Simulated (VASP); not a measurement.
Crystal: CsI.

```
Cs I
1.0
     4.56670    0.00000    0.00000
     0.00000    4.56670    0.00000
     0.00000    0.00000    4.56670
Cs I
1 1
Direct
  0.00000 0.00000 0.00000
  0.50000 0.50000 0.50000
```

```yaml
Program: VASP 6.6.1
Task: relaxation of cell and atoms
Functional: RPBE
Potentials_or_basis: VASP PAW PBE potentials, release 64 (Cs_sv, I)
Cutoff: 500 eV
k_mesh: 6 × 6 × 6
Occupations: fermi-dirac, width 0.05 eV
Spin: no spin polarisation
```

At the start: pressure 2.1 GPa; volume 47.62 Å³/atom.

**Question.** How do energy, volume and symmetry change on relaxing?

**Answer.** Over 4 steps the energy falls by 54.9 meV/atom and the volume is 57.61 Å³/atom (+21.0 %); space group Pm-3m (No. 221, to 0.1 Å) before and after.

Step by step:
| step | energy change (eV) | largest force (eV/Å) | pressure (GPa) | volume (Å³) |
| --- | --- | --- | --- | --- |
| 1 | 0.0000 | 0.0000 | 2.08 | 95.24 |
| 2 | -0.0797 | 0.0000 | 0.92 | 104.01 |
| 3 | -0.1082 | 0.0000 | 0.19 | 112.69 |
| 4 | -0.1099 | 0.0000 | 0.03 | 115.22 |

Final structure:
```yaml
crystal:
  lattice:
    - [4.86607, 0.00000, 0.00000]
    - [0.00000, 4.86607, 0.00000]
    - [0.00000, 0.00000, 4.86607]
  atoms:
    - { symbol: Cs, position: [0.00000, 0.00000, 0.00000] }
    - { symbol: I, position: [0.50000, 0.50000, 0.50000] }
```

Caveat: the volume moved by over 15 % at a fixed basis, so the end points are rough; the PAW data sets were made with another functional, which shifts forces and pressure a little.

Timing: the RPBE cell relaxation behind this (2 atoms in its input) took 2 min of wall time on one MPI rank of AMD EPYC 7R43 (Zen 3). The command was `mpirun -np 1 vasp_std > vasp.out`. The host was shared with other jobs, which can slow a run.
